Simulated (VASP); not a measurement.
# Ni (Fm-3m) in VASP: further runs, part 2 of 3

VASP 6.6.1. The steps go on from the part before.

### 3 Single point, LDA

Input file INCAR:

```
PREC     = Accurate       # precision mode
ENCUT    = 600            # plane-wave cutoff, eV
EDIFF    = 1E-6           # SCF threshold, eV
ISMEAR   = 0              # smearing method
SIGMA    = 0.6            # smearing width, eV
LREAL    = F              # projectors in reciprocal space
LASPH    = T              # aspherical terms in the spheres
NELM     = 120            # most SCF steps
ALGO     = Normal         # electronic algorithm
ISIF     = 2              # what is computed and relaxed
LWAVE    = F              # write WAVECAR
LCHARG   = F              # write CHGCAR
NBANDS   = 11             # bands
GGA_COMPAT= F
```

Input file KPOINTS:

```
regular mesh
0
Gamma
  16 16 16
```

Input file POSCAR:

```
Ni
1.0
    0.0000000000      1.7104399105      1.7104399105
    1.7104399105      0.0000000000      1.7104399105
    1.7104399105      1.7104399105      0.0000000000
Ni
1
Direct
    0.0000000000      0.0000000000      0.0000000000
```

Potentials or basis: VASP PAW LDA potentials, release 64 (Ni).

Launch:

```console
cat potpaw_LDA.64/Ni/POTCAR > POTCAR
mpirun -np 1 vasp_std > vasp.out
```

OUTCAR:

```text
PREC = Accurate
   ENCUT = 600
   EDIFF = 1E-6
   ISMEAR = 0
   LREAL = F
   LASPH = T
   NELM = 120
   ISIF = 2

 ion  position               nearest neighbor table
   1  0.000  0.000  0.000-

  LATTYP: Found a face centered cubic cell.
 ALAT       =     3.4208798210

  Lattice vectors:

 A1 = (   0.0000000000,   1.7104399105,   1.7104399105)
 A2 = (   1.7104399105,   0.0000000000,   1.7104399105)
 A3 = (   1.7104399105,   1.7104399105,   0.0000000000)

Analysis of symmetry for initial positions (statically):
=====================================================================
 Subroutine PRICEL returns:
 Original cell was already a primitive cell.

 Routine SETGRP: Setting up the symmetry group for a
 face centered cubic supercell.

 Subroutine GETGRP returns: Found 48 space group operations
 (whereof 48 operations were pure point group operations)
 out of a pool of 48 trial point group operations.

The static configuration has the point symmetry O_h .

Analysis of symmetry for dynamics (positions and initial velocities):
=====================================================================
 Subroutine PRICEL returns:
 Original cell was already a primitive cell.

 Routine SETGRP: Setting up the symmetry group for a
 face centered cubic supercell.

 Subroutine GETGRP returns: Found 48 space group operations
 (whereof 48 operations were pure point group operations)
 out of a pool of 48 trial point group operations.

The dynamic configuration has the point symmetry O_h .

 Subroutine INISYM returns: Found 48 space group operations
 (whereof 48 operations are pure point group operations),
 and found     1 'primitive' translations

----------------------------------------------------------------------------------------

                                     Primitive cell

  volume of cell :      10.0081

  direct lattice vectors                    reciprocal lattice vectors
     0.000000000  1.710439911  1.710439911    -0.292322459  0.292322459  0.292322459
     1.710439911  0.000000000  1.710439911     0.292322459 -0.292322459  0.292322459
     1.710439911  1.710439911  0.000000000     0.292322459  0.292322459 -0.292322459

  length of vectors
     2.418927319  2.418927319  2.418927319     0.506317351  0.506317351  0.506317351

  position of ions in fractional coordinates (direct lattice)
     0.000000000  0.000000000  0.000000000

  ion indices of the primitive-cell ions
   primitive index   ion index
                 1           1

----------------------------------------------------------------------------------------

 KPOINTS: regular mesh

Automatic generation of k-mesh.
 Grid dimensions read from file:
 generate k-points for:   16   16   16

 Generating k-lattice:

  Cartesian coordinates                     Fractional coordinates (reciprocal lattice)
    -0.018270154  0.018270154  0.018270154     0.062500000  0.000000000  0.000000000
     0.018270154 -0.018270154  0.018270154     0.000000000  0.062500000  0.000000000
     0.018270154  0.018270154 -0.018270154     0.000000000  0.000000000  0.062500000

  Length of vectors
     0.031644834  0.031644834  0.031644834

  Shift w.r.t. Gamma in fractional coordinates (k-lattice)
     0.000000000  0.000000000  0.000000000

 Subroutine IBZKPT returns following result:
 ===========================================

 Found    145 irreducible k-points:

 Following reciprocal coordinates:
            Coordinates               Weight
  0.000000  0.000000  0.000000      1.000000
  0.062500  0.000000  0.000000      8.000000
  0.125000  0.000000  0.000000      8.000000
  0.187500  0.000000  0.000000      8.000000
  0.250000  0.000000  0.000000      8.000000
  0.312500  0.000000  0.000000      8.000000
[... 16 lines left out ...]
 -0.125000  0.062500  0.000000     24.000000
 -0.062500  0.062500  0.000000     12.000000
 [... further k-points ...]
   k-points           NKPTS =    145   k-points in BZ     NKDIM =    145   number of bands    NBANDS=     11
   number of dos      NEDOS =    301   number of ions     NIONS =      1
   total plane-waves  NPLWV =   8000
   dimension x,y,z NGX =    20 NGY =   20 NGZ =   20
   dimension x,y,z NGXF=    40 NGYF=   40 NGZF=   40
   ions per type =               1
   NGX,Y,Z   is equivalent  to a cutoff of  13.75, 13.75, 13.75 a.u.
   NGXF,Y,Z  is equivalent  to a cutoff of  27.49, 27.49, 27.49 a.u.
 SYSTEM =  unknown system
   PREC   = accura    normal or accurate (medium, high low for compatibility)
   ISTART =      0    job   : 0-new  1-cont  2-samecut
   ICHARG =      2    charge: 1-file 2-atom 10-const
   ISPIN  =      1    spin polarized calculation?
   LNONCOLLINEAR =      F non collinear calculations
   LSORBIT =      F    spin-orbit coupling
   LASPH  =      T    aspherical Exc in radial PAW
   ENCUT  =  600.0 eV  44.10 Ry    6.64 a.u.   4.83  4.83  4.83*2*pi/ulx,y,z
   NELM   =    120;   NELMIN=  2; NELMDL= -5     # of ELM steps
   EDIFF  = 0.1E-05   stopping-criterion for ELM
   LREAL  =      F    real-space projection
   EDIFFG = 0.1E-04   stopping-criterion for IOM
   NSW    =      0    number of steps for IOM
   IBRION =     -1    ionic relax: 0-MD 1-quasi-New 2-CG
   NFREE  =      0    steps in history (QN), initial steepest desc. (CG)
   ISIF   =      2    stress and relaxation
   ISYM   =      2    0-nonsym 1-usesym 2-fastsym
   POTIM  = 0.5000    time-step for ionic-motion
   TEBEG  =    0.0;   TEEND  =   0.0 temperature during run
   PSTRESS=    0.0 pullay stress
   NELECT =      10.0000    total number of electrons
   NUPDOWN=      -1.0000    fix difference up-down
   EMIN   =  10.00;   EMAX   =-10.00  energy-range for DOS
   EFERMI =   0.00;   METHOD = LEGACY
   ISMEAR =     0;   SIGMA  =   0.60  broadening in eV -4-tet -1-fermi 0-gaus
   EFERMI_NEDOS =   21; number of points for ismear=-14 and -15
   IALGO  =     38    algorithm
   IMIX   =      4    mixing-type and parameters
     AMIX     =   0.40;   BMIX     =  1.00
     AMIX_MAG =   1.60;   BMIX_MAG =  1.00
  volume/ion in A,a.u.               =      10.01        67.54
  Fermi-wavevector in a.u.,A,eV,Ry     =   1.636655  3.092829 36.445082  2.678638
  Thomas-Fermi vector in A             =   2.727925
   LORBIT       =      0    0 simple, 1 ext, 2 COOP (PROOUT), +10 PAW based schemes
   GGA     = CA    functional components
   LHFCALC =     F    Hartree Fock is set to
   AEXX    =    0.0000 exact exchange contribution
   IVDW    =     0    specifies the selected vdW correction
   LEPSILON=     F    determine dielectric tensor
   LRPA    =     F    only Hartree local field effects (RPA)
 non-spin polarized calculation
 Gauss-broadening in eV      SIGMA  =   0.60
  energy-cutoff  :      600.00
  volume of cell :       10.01
 maximum number of plane-waves:       343
   NGX =  9   NGY =  9   NGZ =  9

 number of electron      10.0000000 magnetization

 number of electron       9.9999994 magnetization

 Free energy of the ion-electron system (eV)
  ---------------------------------------------------
  ext. energy  EPLUGINS =         0.00000000
  ---------------------------------------------------
  free energy    TOTEN  =        -6.73710277 eV

  energy without entropy =       -6.43553871  energy(sigma->0) =       -6.58632074

 E-fermi :  10.2603     XC(G=0): -14.1161

 val. band max:       10.2589195902   @ k =  -0.3750   0.4375   0.1250
 cond. band min:      10.2648361696   @ k =  -0.4375   0.4375   0.0625
 fundamental gap:      0.0059165794
 Fermi energy:        10.2603374314

 k-point     1 :       0.0000    0.0000    0.0000
  band No.  band energies     occupation
      1       0.7156      2.00000
      2       8.0099      2.00000
      3       8.0099      2.00000
      4       8.0099      2.00000
      5       9.2772      1.97951
      6       9.2772      1.97951
      7      34.7451      0.00000
      8      39.1943      0.00000
      9      39.1943      0.00000
     10      39.1943      0.00000
     11      42.5355      0.00000
[... 309 lines left out ...]
 k-point    24 :      -0.0625    0.0625    0.0000
  band No.  band energies     occupation
      1       1.1466      2.00000
      2       7.8752      2.00000
      3       8.1066      2.00000
      4       8.1258      2.00000
      5       9.1773      1.98931
      6       9.2947      1.97716
      7      33.6032      0.00000
      8      35.5540      0.00000
      9      37.8396      0.00000
     10      39.8048      0.00000
     11      42.5967      0.00000

 [... further k-points ...]

------------------------ aborting loop because EDIFF is reached ----------------------------------------

  FORCE on cell =-STRESS in cart. coord.  units (eV):
  Direction    XX          YY          ZZ          XY          YZ          ZX
  --------------------------------------------------------------------------------------
  -------------------------------------------------------------------------------------
  Total        0.0962301      0.0962301      0.0962301     -0.0000000      0.0000000      0.0000000
  in kB       15.4052242     15.4052242     15.4052242     -0.0000000      0.0000000      0.0000000
  external PRESSURE =      15.4052242 kB  Pullay stress =       0.0000000 kB

 VOLUME and BASIS-vectors are now :
 -----------------------------------------------------------------------------
  energy-cutoff  :      600.00
  volume of cell :       10.01
      direct lattice vectors                 reciprocal lattice vectors
     0.000000000  1.710439911  1.710439911    -0.292322459  0.292322459  0.292322459
     1.710439911  0.000000000  1.710439911     0.292322459 -0.292322459  0.292322459
     1.710439911  1.710439911  0.000000000     0.292322459  0.292322459 -0.292322459

 POSITION                                       TOTAL-FORCE (eV/Angst)
 -----------------------------------------------------------------------------------
      0.00000      0.00000      0.00000         0.000000     -0.000000     -0.000000
 -----------------------------------------------------------------------------------
    total drift:                                0.000000      0.000000      0.000000

  FREE ENERGIE OF THE ION-ELECTRON SYSTEM (eV)
  ---------------------------------------------------
  free  energy   TOTEN  =        -6.7371027736 eV

  energy  without entropy=       -6.4355387131  energy(sigma->0) =       -6.58632074
```

It took 20 s on 1 thread of Intel Xeon (Emerald Rapids), shared host; peak memory 0.13 GiB.

What came out:

| Quantity | Value |
| --- | --- |
| Free energy | -6.7371 eV |
| Pressure | 1.5 GPa |
| Band gap on the k mesh | zero (bands 5 and 6 overlap by 1.09 eV) |

Caveat: so wide a smearing shifts energies and pressures; the run has no spin polarisation. Spin polarisation is off, so any magnetic state and its effect on volume and gap are missing.

(Part 2 of 3 ends here.)

The gap in the log of VASP goes by the Fermi energy; the results here count the filled bands.